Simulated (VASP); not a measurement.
# Ag8O in VASP: notebook, part 2 of 2

VASP 6.6.1. Earlier steps stand in the parts before.

## Step 3: Single point, PBEsol

Contents of INCAR:

```
SYSTEM = Ag8O
PREC = Accurate ; ENCUT = 520
EDIFF = 1E-6 ; ISMEAR = 0
SIGMA = 0.1 ; LREAL = .FALSE.
LASPH = .TRUE. ; NELM = 60
ALGO = Normal ; ISIF = 2
LWAVE = .FALSE. ; LCHARG = .TRUE.
LDIPOL = .TRUE. ; IDIPOL = 3
DIPOL = 0.5 0.5 0.501 ; GGA = PS
LELF = .TRUE. ; LVHAR = .TRUE.
LVACPOTAV = .TRUE. ; NBANDS = 57
```

Contents of KPOINTS:

```
regular mesh
0
G
  12 12 1
  0 0 0
```

Contents of POSCAR:

```
Ag8O
1.0
    2.8709531734      0.0000000000      0.0000000000
   -1.4354765867      2.4863183812      0.0000000000
    0.0000000000      0.0000000000     35.3416030474
Ag O
8 1
Direct
    0.3333333333      0.6666666667      0.2405097468
    0.0000000000      0.0000000000      0.3065654579
    0.6666666667      0.3333333333      0.3726211690
    0.0000000000      0.0000000000      0.4386768801
    0.3333333333      0.6666666667      0.5046802517
    0.0000000000      0.0000000000      0.5707851554
    0.6666666667      0.3333333333      0.6368531826
    0.0000000000      0.0000000000      0.7022615639
    0.3333333333      0.6666666667      0.7384961619
```

Potentials or basis: VASP PAW PBE potentials, release 64 (Ag, O).

Started as:

```console
$ cat potpaw_PBE.64/Ag/POTCAR potpaw_PBE.64/O/POTCAR > POTCAR
$ mpirun -np 1 vasp_std > vasp.out
```

OUTCAR:

```text
SYSTEM = Ag8O
   PREC = Accurate
   ENCUT = 520
   EDIFF = 1E-6
   ISMEAR = 0
   LREAL = .FALSE.
   LASPH = .TRUE.
   NELM = 60
   ISIF = 2
   GGA = PS

 ion  position               nearest neighbor table
   1  0.333  0.667  0.241-   2 2.86   2 2.86   2 2.86
   2  0.000  0.000  0.307-   1 2.86   3 2.86   1 2.86   3 2.86   3 2.86   1 2.86
   3  0.667  0.333  0.373-   2 2.86   4 2.86   2 2.86   4 2.86   2 2.86   4 2.86
   4  0.000  0.000  0.439-   5 2.86   5 2.86   5 2.86   3 2.86   3 2.86   3 2.86
   5  0.333  0.667  0.505-   4 2.86   4 2.86   4 2.86   6 2.86   6 2.86   6 2.86
   6  0.000  0.000  0.571-   7 2.86   7 2.86   7 2.86   5 2.86   5 2.86   5 2.86
   7  0.667  0.333  0.637-   8 2.84   8 2.84   8 2.84   6 2.86   6 2.86   6 2.86
   8  0.000  0.000  0.702-   9 2.09   9 2.09   9 2.09   7 2.84   7 2.84   7 2.84
   9  0.333  0.667  0.738-   8 2.09   8 2.09   8 2.09

  LATTYP: Found a hexagonal cell.
 ALAT       =     2.8709531734
 C/A-ratio  =    12.3100590337

  Lattice vectors:

 A1 = (   2.8709531734,   0.0000000000,   0.0000000000)
 A2 = (  -1.4354765867,   2.4863183812,   0.0000000000)
 A3 = (   0.0000000000,   0.0000000000,  35.3416030474)

Analysis of symmetry for initial positions (statically):
=====================================================================
 Subroutine PRICEL returns:
 Original cell was already a primitive cell.

 Routine SETGRP: Setting up the symmetry group for a
 hexagonal supercell.

 Subroutine GETGRP returns: Found  6 space group operations
 (whereof  6 operations were pure point group operations)
 out of a pool of 24 trial point group operations.

The static configuration has the point symmetry C_3v.

Analysis of symmetry for dynamics (positions and initial velocities):
=====================================================================
 Subroutine PRICEL returns:
 Original cell was already a primitive cell.

 Routine SETGRP: Setting up the symmetry group for a
 hexagonal supercell.

 Subroutine GETGRP returns: Found  6 space group operations
 (whereof  6 operations were pure point group operations)
 out of a pool of 24 trial point group operations.

The dynamic configuration has the point symmetry C_3v.

 Subroutine INISYM returns: Found  6 space group operations
 (whereof  6 operations are pure point group operations),
 and found     1 'primitive' translations

----------------------------------------------------------------------------------------

                                     Primitive cell

  volume of cell :     252.2720

  direct lattice vectors                    reciprocal lattice vectors
     2.870953173  0.000000000  0.000000000     0.348316374  0.201100552  0.000000000
    -1.435476587  2.486318381  0.000000000     0.000000000  0.402201105  0.000000000
     0.000000000  0.000000000 35.341603047     0.000000000  0.000000000  0.028295264

  length of vectors
     2.870953173  2.870953173 35.341603047     0.402201105  0.402201105  0.028295264

  position of ions in fractional coordinates (direct lattice)
     0.333333333  0.666666667  0.240509747
[... 66 lines left out ...]
  0.333333  0.250000  0.000000     12.000000
  0.333333  0.333333  0.000000      2.000000
   k-points           NKPTS =     19   k-points in BZ     NKDIM =     19   number of bands    NBANDS=     57
   number of dos      NEDOS =    301   number of ions     NIONS =      9
   total plane-waves  NPLWV = 155520
   dimension x,y,z NGX =    24 NGY =   24 NGZ =  270
   dimension x,y,z NGXF=    48 NGYF=   48 NGZF=  540
   ions per type =               8   1
   NGX,Y,Z   is equivalent  to a cutoff of  13.90, 13.90, 12.70 a.u.
   NGXF,Y,Z  is equivalent  to a cutoff of  27.79, 27.79, 25.40 a.u.
 SYSTEM =  Ag8O
   PREC   = accura    normal or accurate (medium, high low for compatibility)
   ISTART =      0    job   : 0-new  1-cont  2-samecut
   ICHARG =      2    charge: 1-file 2-atom 10-const
   ISPIN  =      1    spin polarized calculation?
   LNONCOLLINEAR =      F non collinear calculations
   LSORBIT =      F    spin-orbit coupling
   LASPH  =      T    aspherical Exc in radial PAW
   ENCUT  =  520.0 eV  38.22 Ry    6.18 a.u.   5.34  5.34 65.71*2*pi/ulx,y,z
   NELM   =     60;   NELMIN=  2; NELMDL= -5     # of ELM steps
   EDIFF  = 0.1E-05   stopping-criterion for ELM
   LREAL  =      F    real-space projection
   EDIFFG = 0.1E-04   stopping-criterion for IOM
   NSW    =      0    number of steps for IOM
   IBRION =     -1    ionic relax: 0-MD 1-quasi-New 2-CG
   NFREE  =      0    steps in history (QN), initial steepest desc. (CG)
   ISIF   =      2    stress and relaxation
   ISYM   =      2    0-nonsym 1-usesym 2-fastsym
   POTIM  = 0.5000    time-step for ionic-motion
   TEBEG  =    0.0;   TEEND  =   0.0 temperature during run
   PSTRESS=    0.0 pullay stress
   NELECT =      94.0000    total number of electrons
   NUPDOWN=      -1.0000    fix difference up-down
   EMIN   =  10.00;   EMAX   =-10.00  energy-range for DOS
   EFERMI =   0.00;   METHOD = LEGACY
   ISMEAR =     0;   SIGMA  =   0.10  broadening in eV -4-tet -1-fermi 0-gaus
   EFERMI_NEDOS =   21; number of points for ismear=-14 and -15
   IALGO  =     38    algorithm
   IMIX   =      4    mixing-type and parameters
     AMIX     =   0.40;   BMIX     =  1.00
     AMIX_MAG =   1.60;   BMIX_MAG =  1.00
  volume/ion in A,a.u.               =      28.03       189.16
  Fermi-wavevector in a.u.,A,eV,Ry     =   1.178043  2.226178 18.881960  1.387785
  Thomas-Fermi vector in A             =   2.314379
   LORBIT       =      0    0 simple, 1 ext, 2 COOP (PROOUT), +10 PAW based schemes
   GGA     = PS    functional components
   LHFCALC =     F    Hartree Fock is set to
   AEXX    =    0.0000 exact exchange contribution
   IVDW    =     0    specifies the selected vdW correction
   LEPSILON=     F    determine dielectric tensor
   LRPA    =     F    only Hartree local field effects (RPA)
 non-spin polarized calculation
 Gauss-broadening in eV      SIGMA  =   0.10
  energy-cutoff  :      520.00
  volume of cell :      252.27
 maximum number of plane-waves:      6851
 NGX is ok and might be reduce to    24
   NGX = 11   NGY = 11   NGZ =131

 dipolmoment           0.000000      0.000000     -0.035333 electrons x Angstroem

 number of electron      93.9999981 magnetization

 dipolmoment           0.000000      0.000000      0.147883 electrons x Angstroem

 Free energy of the ion-electron system (eV)
  ---------------------------------------------------
  ext. energy  EPLUGINS =         0.00000000
  ---------------------------------------------------
  free energy    TOTEN  =       -29.80615876 eV

  energy without entropy =      -29.77141137  energy(sigma->0) =      -29.78878507

 E-fermi :   1.6047     XC(G=0):  -7.3630

 val. band max:        1.5961403447   @ k =   0.4167   0.0000   0.0000
 cond. band min:       1.6388005284   @ k =   0.4167   0.0833   0.0000
 fundamental gap:      0.0426601837
 Fermi energy:         1.6047121529

 k-point     1 :       0.0000    0.0000    0.0000
  band No.  band energies     occupation
      1     -16.1631      2.00000
      2      -6.1873      2.00000
      3      -5.8700      2.00000
      4      -5.3946      2.00000
      5      -4.9683      2.00000
      6      -4.8969      2.00000
[... 1129 lines left out ...]
     56       7.2156      0.00000
     57       7.6479      0.00000

------------------------ aborting loop because EDIFF is reached ----------------------------------------

  FORCE on cell =-STRESS in cart. coord.  units (eV):
  Direction    XX          YY          ZZ          XY          YZ          ZX
  --------------------------------------------------------------------------------------
  -------------------------------------------------------------------------------------
  Total        1.9488326      1.9488326     -0.3735219      0.0000000      0.0000000      0.0000000
  in kB       12.3770181     12.3770181     -2.3722339      0.0000000      0.0000000      0.0000000
  external PRESSURE =       7.4606007 kB  Pullay stress =       0.0000000 kB

 VOLUME and BASIS-vectors are now :
 -----------------------------------------------------------------------------
  energy-cutoff  :      520.00
  volume of cell :      252.27
      direct lattice vectors                 reciprocal lattice vectors
     2.870953173  0.000000000  0.000000000     0.348316374  0.201100552  0.000000000
    -1.435476587  2.486318381  0.000000000     0.000000000  0.402201105  0.000000000
     0.000000000  0.000000000 35.341603047     0.000000000  0.000000000  0.028295264

 POSITION                                       TOTAL-FORCE (eV/Angst)
 -----------------------------------------------------------------------------------
     -0.00000      1.65755      8.50000        -0.000000     -0.000000      0.040986
      0.00000      0.00000     10.83451         0.000000      0.000000      0.016500
      1.43548      0.82877     13.16903         0.000000      0.000000     -0.040694
      0.00000      0.00000     15.50354         0.000000     -0.000000     -0.007940
     -0.00000      1.65755     17.83621         0.000000     -0.000000      0.000513
      0.00000      0.00000     20.17246        -0.000000      0.000000      0.001318
      1.43548      0.82877     22.50741        -0.000000      0.000000     -0.004559
      0.00000      0.00000     24.81905         0.000000      0.000000     -0.020562
     -0.00000      1.65755     26.09964        -0.000000      0.000000      0.014439
 -----------------------------------------------------------------------------------
    total drift:                                0.000000     -0.000000     -0.003109

  FREE ENERGIE OF THE ION-ELECTRON SYSTEM (eV)
  ---------------------------------------------------
  free  energy   TOTEN  =       -29.8061587596 eV

  energy  without entropy=      -29.7714113749  energy(sigma->0) =      -29.78878507

 vacuum level on the upper side and lower side of the slab         9.944         6.165
```

Run time: 20 min. Hardware: 1 thread of Intel Xeon Platinum 8175M at 2.50GHz (Skylake/Cascade Lake), shared host; peak memory 0.52 GiB.

What came out:

```
Free energy            : -29.8062 eV
Largest force          : 0.041 eV/Å
Band gap on the k mesh : zero (bands 47 and 48 overlap by 5.05 eV)
```

Forces in eV/Å, atoms in the order of the input:
```
Ag   0.000  0.000  0.041
Ag   0.000  0.000  0.017
Ag   0.000  0.000 -0.041
Ag   0.000  0.000 -0.008
Ag   0.000  0.000  0.001
Ag   0.000  0.000  0.001
Ag   0.000  0.000 -0.005
Ag   0.000  0.000 -0.021
O    0.000  0.000  0.014
```

Caveat: the PAW data sets were made with another functional, which shifts forces and pressure a little.

The gap in the log of VASP goes by the Fermi energy; the results here count the filled bands.